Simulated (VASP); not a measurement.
Hf18H2O37: single point with PBE+D3(BJ)

The system is Hf18H2O37, a slab with vacuum.

```
Hf O H
1.0
    10.77631    0.00000    0.00000
     5.38815    9.33256    0.00000
     0.00000    0.00000   19.89941
Hf O H
18 37 2
Direct
  0.88889 0.22222 0.16248
  0.22222 0.22222 0.16248
  0.55556 0.22222 0.16248
  0.88889 0.55556 0.16248
  0.22222 0.55556 0.16248
  0.55556 0.55556 0.16248
  0.88889 0.88889 0.16248
  0.22222 0.88889 0.16248
  0.55556 0.88889 0.16248
  0.99514 0.00285 0.30510
  0.33533 0.00285 0.30510
  0.66717 0.99901 0.30385
  0.99955 0.33423 0.30530
  0.33252 0.32775 0.30497
  0.67305 0.32778 0.30496
  0.00006 0.66688 0.30521
  0.32184 0.68966 0.31051
  0.66641 0.66690 0.30521
  0.10927 0.44413 0.34414
  0.48064 0.37204 0.36292
  0.77993 0.44413 0.34414
  0.09515 0.79079 0.34268
  0.44738 0.79081 0.34270
  0.77903 0.77525 0.34508
  0.10932 0.11468 0.34435
  0.44426 0.10753 0.34406
  0.78154 0.10752 0.34406
  0.00000 0.00000 0.19933
  0.33333 0.00000 0.19933
  0.66667 0.00000 0.19933
  0.00000 0.33333 0.19933
  0.33333 0.33333 0.19933
  0.66667 0.33333 0.19933
  0.00000 0.66667 0.19933
  0.33333 0.66667 0.19933
  0.66667 0.66667 0.19933
  0.88768 0.22354 0.26742
  0.22211 0.22354 0.26742
  0.55594 0.22146 0.26588
  0.88822 0.55689 0.26714
  0.23537 0.55149 0.27403
  0.54647 0.55149 0.27402
  0.88467 0.88925 0.26623
  0.22043 0.89249 0.26905
  0.55940 0.88925 0.26623
  0.77778 0.77778 0.12563
  0.11111 0.77778 0.12563
  0.44444 0.77778 0.12563
  0.77778 0.11111 0.12563
  0.11111 0.11111 0.12563
  0.44444 0.11111 0.12563
  0.77778 0.44444 0.12563
  0.11111 0.44444 0.12563
  0.44444 0.44444 0.12563
  0.35800 0.61748 0.40737
  0.32962 0.67612 0.44730
  0.43963 0.45421 0.39589
```

| Item | Value |
| --- | --- |
| Program | VASP 6.6.1 |
| Task | single point |
| Functional | PBE |
| Dispersion | D3(BJ) |
| Potentials or basis | VASP PAW PBE potentials, release 64 (Hf_pv, O, H) |
| Cutoff | 520 eV |
| k mesh | 1 × 1 × 1 |
| Occupations | gaussian, width 0.4 eV |
| Spin | no spin polarisation |
| Dipole correction | no |
| Further INCAR settings | LREAL = Auto; ALGO = Normal; EDIFF = 1e-06; NBANDS = 236; NELMDL = -8 |

```yaml
Largest_force: 1.379 eV/Å
Band_gap_on_the_k_mesh: 4.30 eV
Dispersion_energy_per_atom: -0.145 eV
```

Forces on the atoms (eV/Å):
```
Hf  -0.042 -0.009  0.281
Hf   0.041 -0.009  0.282
Hf   0.000 -0.063  0.253
Hf  -0.001 -0.061  0.419
Hf   0.763  0.128  1.141
Hf  -0.764  0.128  1.141
Hf  -0.094  0.150  0.277
Hf   0.000 -0.495  0.515
Hf   0.093  0.150  0.278
Hf  -0.025 -0.020 -0.149
Hf   0.024 -0.019 -0.148
Hf   0.002 -0.008 -0.184
Hf   0.000  0.005 -0.158
Hf   0.016 -0.045 -0.136
Hf  -0.018 -0.045 -0.136
Hf  -0.026  0.030 -0.153
Hf  -0.002  0.026 -0.042
Hf   0.024  0.028 -0.152
O   -0.006 -0.007 -0.100
O   -0.001 -0.083 -0.163
O    0.005 -0.005 -0.101
O    0.006  0.020 -0.107
O   -0.007  0.019 -0.107
O   -0.004 -0.004 -0.102
O    0.001  0.020 -0.092
O   -0.022  0.001 -0.114
O    0.018  0.002 -0.114
O   -0.009 -0.019  0.273
O    0.015 -0.019  0.265
O   -0.008  0.143 -0.235
O    0.003 -0.023  0.251
O   -0.194  0.177  0.153
O    0.189  0.182  0.150
O    0.632 -0.403  0.584
O    0.003  0.429 -0.292
O   -0.635 -0.396  0.586
O   -0.011  0.004  0.001
O    0.018 -0.001  0.003
O   -0.001 -0.009 -0.028
O    0.001 -0.002 -0.003
O   -0.015 -0.009 -0.005
O    0.022 -0.004 -0.005
O   -0.002  0.001 -0.010
O   -0.001 -0.026  0.007
O    0.011  0.002 -0.010
O   -0.002 -0.110 -0.367
O   -0.091 -0.015 -0.469
O    0.092 -0.011 -0.467
O    0.069  0.013 -0.409
O    0.004  0.042 -0.440
O   -0.074  0.009 -0.410
O   -0.001  0.028 -0.428
O   -0.001  0.027 -0.430
O    0.001  0.045 -0.494
O    0.002 -0.010 -0.242
H    0.001  0.050  0.092
H   -0.001  0.073  0.053
```

Levels at points of the mesh, in eV from the valence-band top:
| k point | band 198 | band 199 | band 200 | band 201 | band 202 | band 203 | band 204 | band 205 | band 206 | band 207 |
| --- | --- | --- | --- | --- | --- | --- | --- | --- | --- | --- |
| (0.00, 0.00, 0.00) | -0.18 | -0.17 | -0.16 | -0.09 | 0.00 | 4.30 | 4.32 | 4.45 | 4.48 | 4.53 |

Run time: 42 min on 1 thread of Intel Xeon 8259CL (shared host), peak memory 1.7 GiB.

Caveat: the k points lie up to 0.67 Å⁻¹ apart; so wide a smearing shifts energies and pressures; there is no dipole correction, which matters where the two faces differ; spin-orbit coupling is left out, which moves the levels of the heavy elements.
